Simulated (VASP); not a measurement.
# CsPbBr3 (Pm-3m) in VASP: a series of runs

The runs below take CsPbBr3 through single point, with PBEsol, r2SCAN.

All numbers are computed with VASP 6.6.1; they aren't measurements. Logs are shortened: lines on timing, memory, paths and dates and some standing lists are left out, and cuts for length are marked.

## 1. The cell of the first run

The structure is cubic, space group Pm-3m (No. 221). Conventional cell: a = 5.882 Å, b = 5.882 Å, c = 5.882 Å, α = 90.00°, β = 90.00°, γ = 90.00°. Within 5.5 Å of Cs (site symmetry m-3m) lie 12 Br at 4.16 Å and 8 Pb at 5.09 Å. Within 3.9 Å of Pb (site symmetry m-3m) lie 6 Br at 2.94 Å. Within 3.9 Å of Br (site symmetry 4/mmm) lie 2 Pb at 2.94 Å.

## 2. Single point, PBEsol

Contents of INCAR:

```
SYSTEM = CsPbBr3
PREC = Accurate ; ENCUT = 500
EDIFF = 1E-6 ; ISMEAR = -1
SIGMA = 0.05 ; LREAL = Auto
LASPH = .True. ; NELM = 120
ALGO = Normal ; ISIF = 2
LWAVE = .False. ; LCHARG = .False.
GGA = PS ; NBANDS = 202
GGA_COMPAT = .False.
```

Contents of KPOINTS:

```
Automatic mesh
0
Gamma
  1 1 1
  0 0 0
```

Contents of POSCAR:

```
CsPbBr3
1.0
   11.7633300000      0.0000000000      0.0000000000
    0.0000000000     11.7633300000      0.0000000000
    0.0000000000      0.0000000000     11.7633300000
Cs Pb Br
8 8 24
Direct
    0.0000000000      0.0000000000      0.0000000000
    0.0000000000      0.0000000000      0.5000000000
    0.0000000000      0.5000000000      0.0000000000
    0.0000000000      0.5000000000      0.5000000000
    0.5000000000      0.0000000000      0.0000000000
    0.5000000000      0.0000000000      0.5000000000
    0.5000000000      0.5000000000      0.0000000000
    0.5000000000      0.5000000000      0.5000000000
    0.2500000000      0.2500000000      0.2500000000
    0.2500000000      0.2500000000      0.7500000000
    0.2500000000      0.7500000000      0.2500000000
    0.2500000000      0.7500000000      0.7500000000
    0.7500000000      0.2500000000      0.2500000000
    0.7500000000      0.2500000000      0.7500000000
    0.7500000000      0.7500000000      0.2500000000
    0.7500000000      0.7500000000      0.7500000000
    0.2500000000      0.2500000000      0.0000000000
    0.2500000000      0.2500000000      0.5000000000
    0.2500000000      0.7500000000      0.0000000000
    0.2500000000      0.7500000000      0.5000000000
    0.7500000000      0.2500000000      0.0000000000
    0.7500000000      0.2500000000      0.5000000000
    0.7500000000      0.7500000000      0.0000000000
    0.7500000000      0.7500000000      0.5000000000
    0.0000000000      0.2500000000      0.2500000000
    0.0000000000      0.2500000000      0.7500000000
    0.0000000000      0.7500000000      0.2500000000
    0.0000000000      0.7500000000      0.7500000000
    0.5000000000      0.2500000000      0.2500000000
    0.5000000000      0.2500000000      0.7500000000
    0.5000000000      0.7500000000      0.2500000000
    0.5000000000      0.7500000000      0.7500000000
    0.2500000000      0.0000000000      0.2500000000
    0.2500000000      0.0000000000      0.7500000000
    0.2500000000      0.5000000000      0.2500000000
    0.2500000000      0.5000000000      0.7500000000
    0.7500000000      0.0000000000      0.2500000000
    0.7500000000      0.0000000000      0.7500000000
    0.7500000000      0.5000000000      0.2500000000
    0.7500000000      0.5000000000      0.7500000000
```

Potentials or basis: VASP PAW PBE potentials, release 64 (Cs_sv, Pb_d, Br).

Command:

```sh
$ cat potpaw_PBE.64/Cs_sv/POTCAR potpaw_PBE.64/Pb_d/POTCAR potpaw_PBE.64/Br/POTCAR > POTCAR
$ mpirun -np 1 vasp_gam > vasp.out
```

OUTCAR:

```text
SYSTEM = CsPbBr3
   PREC = Accurate
   ENCUT = 500
   EDIFF = 1E-6
   ISMEAR = -1
   LREAL = Auto
   LASPH = .True.
   NELM = 120
   ISIF = 2
   GGA = PS

 ion  position               nearest neighbor table
   1  0.000  0.000  0.000-
   2  0.000  0.000  0.500-
   3  0.000  0.500  0.000-
   4  0.000  0.500  0.500-
   5  0.500  0.000  0.000-
   6  0.500  0.000  0.500-
   7  0.500  0.500  0.000-
   8  0.500  0.500  0.500-
   9  0.250  0.250  0.250-  17 2.94  18 2.94  25 2.94  29 2.94  33 2.94  35 2.94
  10  0.250  0.250  0.750-  17 2.94  18 2.94  26 2.94  30 2.94  34 2.94  36 2.94
  11  0.250  0.750  0.250-  19 2.94  20 2.94  27 2.94  31 2.94  33 2.94  35 2.94
  12  0.250  0.750  0.750-  19 2.94  20 2.94  28 2.94  32 2.94  34 2.94  36 2.94
  13  0.750  0.250  0.250-  21 2.94  22 2.94  25 2.94  29 2.94  37 2.94  39 2.94
  14  0.750  0.250  0.750-  21 2.94  22 2.94  26 2.94  30 2.94  38 2.94  40 2.94
  15  0.750  0.750  0.250-  23 2.94  24 2.94  27 2.94  31 2.94  37 2.94  39 2.94
  16  0.750  0.750  0.750-  23 2.94  24 2.94  28 2.94  32 2.94  38 2.94  40 2.94
  17  0.250  0.250  0.000-   9 2.94  10 2.94
  18  0.250  0.250  0.500-   9 2.94  10 2.94
  19  0.250  0.750  0.000-  11 2.94  12 2.94
  20  0.250  0.750  0.500-  11 2.94  12 2.94
  21  0.750  0.250  0.000-  13 2.94  14 2.94
  22  0.750  0.250  0.500-  13 2.94  14 2.94
[... 16 lines left out ...]
  39  0.750  0.500  0.250-  13 2.94  15 2.94
  40  0.750  0.500  0.750-  14 2.94  16 2.94

  LATTYP: Found a simple cubic cell.
 ALAT       =    11.7633300000

  Lattice vectors:

 A1 = (  11.7633300000,   0.0000000000,   0.0000000000)
 A2 = (   0.0000000000,  11.7633300000,   0.0000000000)
 A3 = (   0.0000000000,   0.0000000000,  11.7633300000)

Analysis of symmetry for initial positions (statically):
=====================================================================
 Subroutine PRICEL returns following result:

  LATTYP: Found a simple cubic cell.
 ALAT       =     5.8816650000

  Lattice vectors:

 A1 = (   5.8816650000,   0.0000000000,   0.0000000000)
 A2 = (   0.0000000000,   5.8816650000,   0.0000000000)
 A3 = (   0.0000000000,   0.0000000000,   5.8816650000)

   8 primitive cells build up your supercell.

 Routine SETGRP: Setting up the symmetry group for a
 simple cubic supercell.

 Subroutine GETGRP returns: Found 48 space group operations
 (whereof 48 operations were pure point group operations)
 out of a pool of 48 trial point group operations.

The static configuration has the point symmetry O_h .

Analysis of symmetry for dynamics (positions and initial velocities):
=====================================================================
 Subroutine PRICEL returns following result:

  LATTYP: Found a simple cubic cell.
 ALAT       =     5.8816650000

  Lattice vectors:

 A1 = (   5.8816650000,   0.0000000000,   0.0000000000)
 A2 = (   0.0000000000,   5.8816650000,   0.0000000000)
 A3 = (   0.0000000000,   0.0000000000,   5.8816650000)

   8 primitive cells build up your supercell.

 Routine SETGRP: Setting up the symmetry group for a
 simple cubic supercell.

 Subroutine GETGRP returns: Found 48 space group operations
 (whereof 48 operations were pure point group operations)
 out of a pool of 48 trial point group operations.

The dynamic configuration has the point symmetry O_h .

 Subroutine INISYM returns: Found 48 space group operations
 (whereof 48 operations are pure point group operations),
 and found     8 'primitive' translations

----------------------------------------------------------------------------------------

                                     Primitive cell

  volume of cell :     203.4702

  direct lattice vectors                    reciprocal lattice vectors
     5.881665000  0.000000000  0.000000000     0.170019884  0.000000000  0.000000000
     0.000000000  5.881665000  0.000000000     0.000000000  0.170019884  0.000000000
     0.000000000  0.000000000  5.881665000     0.000000000  0.000000000  0.170019884

  length of vectors
     5.881665000  5.881665000  5.881665000     0.170019884  0.170019884  0.170019884

  position of ions in fractional coordinates (direct lattice)
     0.000000000  0.000000000  0.000000000
     0.500000000  0.500000000  0.500000000
     0.500000000  0.500000000  0.000000000
     0.000000000  0.500000000  0.500000000
     0.500000000  0.000000000  0.500000000

  ion indices of the primitive-cell ions
   primitive index   ion index
                 1           1
                 2           9
                 3          17
                 4          25
                 5          33

----------------------------------------------------------------------------------------

 KPOINTS: Automatic mesh

Automatic generation of k-mesh.
 Grid dimensions read from file:
 generate k-points for:    1    1    1

 Generating k-lattice:

  Cartesian coordinates                     Fractional coordinates (reciprocal lattice)
     0.085009942  0.000000000  0.000000000     1.000000000  0.000000000  0.000000000
     0.000000000  0.085009942  0.000000000     0.000000000  1.000000000  0.000000000
     0.000000000  0.000000000  0.085009942     0.000000000  0.000000000  1.000000000

  Length of vectors
     0.085009942  0.085009942  0.085009942

  Shift w.r.t. Gamma in fractional coordinates (k-lattice)
     0.000000000  0.000000000  0.000000000

 Subroutine IBZKPT returns following result:
 ===========================================

 Found      1 irreducible k-points:

 Following reciprocal coordinates:
            Coordinates               Weight
  0.000000  0.000000  0.000000      1.000000
   k-points           NKPTS =      1   k-points in BZ     NKDIM =      1   number of bands    NBANDS=    202
   number of dos      NEDOS =    301   number of ions     NIONS =     40
   total plane-waves  NPLWV = 729000
   dimension x,y,z NGX =    90 NGY =   90 NGZ =   90
   dimension x,y,z NGXF=   180 NGYF=  180 NGZF=  180
   ions per type =               8   8  24
   NGX,Y,Z   is equivalent  to a cutoff of  12.72, 12.72, 12.72 a.u.
   NGXF,Y,Z  is equivalent  to a cutoff of  25.44, 25.44, 25.44 a.u.
 SYSTEM =  CsPbBr3
   PREC   = accura    normal or accurate (medium, high low for compatibility)
   ISTART =      0    job   : 0-new  1-cont  2-samecut
   ICHARG =      2    charge: 1-file 2-atom 10-const
   ISPIN  =      1    spin polarized calculation?
   LNONCOLLINEAR =      F non collinear calculations
   LSORBIT =      F    spin-orbit coupling
   LASPH  =      T    aspherical Exc in radial PAW
   ENCUT  =  500.0 eV  36.75 Ry    6.06 a.u.  21.45 21.45 21.45*2*pi/ulx,y,z
   NELM   =    120;   NELMIN=  2; NELMDL= -5     # of ELM steps
   EDIFF  = 0.1E-05   stopping-criterion for ELM
   LREAL  =      T    real-space projection
   EDIFFG = 0.1E-04   stopping-criterion for IOM
   NSW    =      0    number of steps for IOM
   IBRION =     -1    ionic relax: 0-MD 1-quasi-New 2-CG
   NFREE  =      0    steps in history (QN), initial steepest desc. (CG)
   ISIF   =      2    stress and relaxation
   ISYM   =      2    0-nonsym 1-usesym 2-fastsym
   POTIM  = 0.5000    time-step for ionic-motion
   TEBEG  =    0.0;   TEEND  =   0.0 temperature during run
   PSTRESS=    0.0 pullay stress
   NELECT =     352.0000    total number of electrons
   NUPDOWN=      -1.0000    fix difference up-down
   EMIN   =  10.00;   EMAX   =-10.00  energy-range for DOS
   EFERMI =   0.00;   METHOD = LEGACY
   ISMEAR =    -1;   SIGMA  =   0.05  broadening in eV -4-tet -1-fermi 0-gaus
   EFERMI_NEDOS =   21; number of points for ismear=-14 and -15
   IALGO  =     38    algorithm
   IMIX   =      4    mixing-type and parameters
     AMIX     =   0.40;   BMIX     =  1.00
     AMIX_MAG =   1.60;   BMIX_MAG =  1.00
  volume/ion in A,a.u.               =      40.69       274.62
  Fermi-wavevector in a.u.,A,eV,Ry     =   0.982635  1.856910 13.137391  0.965571
  Thomas-Fermi vector in A             =   2.113732
   LORBIT       =      0    0 simple, 1 ext, 2 COOP (PROOUT), +10 PAW based schemes
   GGA     = PS    functional components
   LHFCALC =     F    Hartree Fock is set to
   AEXX    =    0.0000 exact exchange contribution
   IVDW    =     0    specifies the selected vdW correction
   LEPSILON=     F    determine dielectric tensor
   LRPA    =     F    only Hartree local field effects (RPA)
 non-spin polarized calculation
  energy-cutoff  :      500.00
  volume of cell :     1627.76
 maximum number of plane-waves:     20674
 NGX is ok and might be reduce to    90

 number of electron     351.9999956 magnetization

 Free energy of the ion-electron system (eV)
  ---------------------------------------------------
  ext. energy  EPLUGINS =         0.00000000
  ---------------------------------------------------
  free energy    TOTEN  =      -128.84551833 eV

  energy without entropy =     -128.84551283  energy(sigma->0) =     -128.84551558

 E-fermi :   1.8024     XC(G=0):  -7.7851

 val. band max:        1.1428570285   @ k =   0.0000   0.0000   0.0000
 cond. band min:       2.5168528889   @ k =   0.0000   0.0000   0.0000
 fundamental gap:      1.3739958604
 Fermi energy:         1.8023891179

 k-point     1 :       0.0000    0.0000    0.0000
  band No.  band energies     occupation
      1     -20.2605      2.00000
      2     -20.2594      2.00000
      3     -20.2594      2.00000
      4     -20.2594      2.00000
      5     -20.2586      2.00000
      6     -20.2586      2.00000
[... 180 lines left out ...]
    187       3.5695      0.00000
    188       3.5695      0.00000
 [bands above 188 left out]

------------------------ aborting loop because EDIFF is reached ----------------------------------------

  FORCE on cell =-STRESS in cart. coord.  units (eV):
  Direction    XX          YY          ZZ          XY          YZ          ZX
  --------------------------------------------------------------------------------------
  -------------------------------------------------------------------------------------
  Total       12.6514971     12.6514971     12.6514971      0.0000000     -0.0000000     -0.0000000
  in kB       12.4526465     12.4526465     12.4526465      0.0000000     -0.0000000     -0.0000000
  external PRESSURE =      12.4526465 kB  Pullay stress =       0.0000000 kB

 VOLUME and BASIS-vectors are now :
 -----------------------------------------------------------------------------
  energy-cutoff  :      500.00
  volume of cell :     1627.76
      direct lattice vectors                 reciprocal lattice vectors
    11.763330000  0.000000000  0.000000000     0.085009942  0.000000000  0.000000000
     0.000000000 11.763330000  0.000000000     0.000000000  0.085009942  0.000000000
     0.000000000  0.000000000 11.763330000     0.000000000  0.000000000  0.085009942

 POSITION                                       TOTAL-FORCE (eV/Angst)
 -----------------------------------------------------------------------------------
      0.00000      0.00000      0.00000        -0.000000      0.000000     -0.000000
      0.00000      0.00000      5.88166         0.000000     -0.000000     -0.000000
      0.00000      5.88166      0.00000         0.000000      0.000000     -0.000000
      0.00000      5.88166      5.88166         0.000000     -0.000000     -0.000000
      5.88166      0.00000      0.00000        -0.000000      0.000000     -0.000000
      5.88166      0.00000      5.88166        -0.000000      0.000000     -0.000000
[... 32 lines left out ...]
      8.82250      5.88166      2.94083        -0.000000      0.000000      0.000000
      8.82250      5.88166      8.82250         0.000000     -0.000000     -0.000000
 -----------------------------------------------------------------------------------
    total drift:                                0.000000     -0.000000     -0.000000

  FREE ENERGIE OF THE ION-ELECTRON SYSTEM (eV)
  ---------------------------------------------------
  free  energy   TOTEN  =      -128.8455183341 eV

  energy  without entropy=     -128.8455128272  energy(sigma->0) =     -128.84551558
```

Run time: 11 min. Hardware: 1 thread of Oxide Virtual Turin-like, shared host; peak memory 1.3 GiB.

What came out:

```yaml
Free_energy: -128.8455 eV
Pressure: 1.2 GPa
Band_gap_on_the_k_mesh: 1.37 eV
```

Caveat: the k points lie up to 0.53 Å⁻¹ apart; the PAW data sets were made with another functional, which shifts forces and pressure a little; spin-orbit coupling is left out, which moves the levels of the heavy elements; an odd mesh through Γ misses points on the zone boundary, where band edges can lie.

## 3. Single point, r2SCAN

POSCAR is that of step 2.

Contents of INCAR.step1:

```
PREC     = Accurate       # precision mode
ENCUT    = 550            # plane-wave cutoff, eV
ISMEAR   = -1             # smearing method
SIGMA    = 0.05           # smearing width, eV
LREAL    = Auto         
LASPH    = T              # aspherical terms in the spheres
NELM     = 120            # most SCF steps
NBANDS   = 202            # bands
GGA      = PE             # functional
ALGO     = Normal         # electronic algorithm
EDIFF    = 1E-5           # SCF threshold, eV
LWAVE    = T              # write WAVECAR
LCHARG   = F              # write CHGCAR
GGA_COMPAT= F
```

Contents of INCAR.step2:

```
PREC     = Accurate       # precision mode
ENCUT    = 550            # plane-wave cutoff, eV
EDIFF    = 1E-6           # SCF threshold, eV
ISMEAR   = -1             # smearing method
SIGMA    = 0.05           # smearing width, eV
LREAL    = Auto         
LASPH    = T              # aspherical terms in the spheres
NELM     = 120            # most SCF steps
ALGO     = Normal         # electronic algorithm
ISIF     = 2              # what is computed and relaxed
LWAVE    = F              # write WAVECAR
LCHARG   = F              # write CHGCAR
METAGGA  = R2SCAN         # meta-GGA
LMIXTAU  = T            
NBANDS   = 202            # bands
ISTART   = 1            
GGA_COMPAT= F
```

Contents of KPOINTS:

```
Automatic mesh
0
Gamma
  1 1 1
```

Potentials or basis: VASP PAW PBE potentials, release 64 (Cs_sv, Pb_d, Br).

Command:

```sh
$ cat potpaw_PBE.64/Cs_sv/POTCAR potpaw_PBE.64/Pb_d/POTCAR potpaw_PBE.64/Br/POTCAR > POTCAR
$ cp INCAR.step1 INCAR
$ mpirun -np 1 vasp_gam > vasp.out
$ cp INCAR.step2 INCAR
$ mpirun -np 1 vasp_gam > vasp.out
```

Wall time 37 min (1 thread of Oxide Virtual Turin-like, shared host); peak memory 1.5 GiB.

The run converged. Its results:

```
Free energy            : -1022.7566 eV
Pressure               : 2.0 GPa
Band gap on the k mesh : 1.91 eV
```

Levels at points of the mesh, in eV from the valence-band top:
```csv
k point,band 174,band 175,band 176,band 177,band 178,band 179
"(0.00, 0.00, 0.00)",-0.72,-0.72,0.00,1.91,1.91,1.91
```

Caveat: the k points lie up to 0.53 Å⁻¹ apart; the PAW data sets were made with another functional, which shifts forces and pressure a little; spin-orbit coupling is left out, which moves the levels of the heavy elements; an odd mesh through Γ misses points on the zone boundary, where band edges can lie.
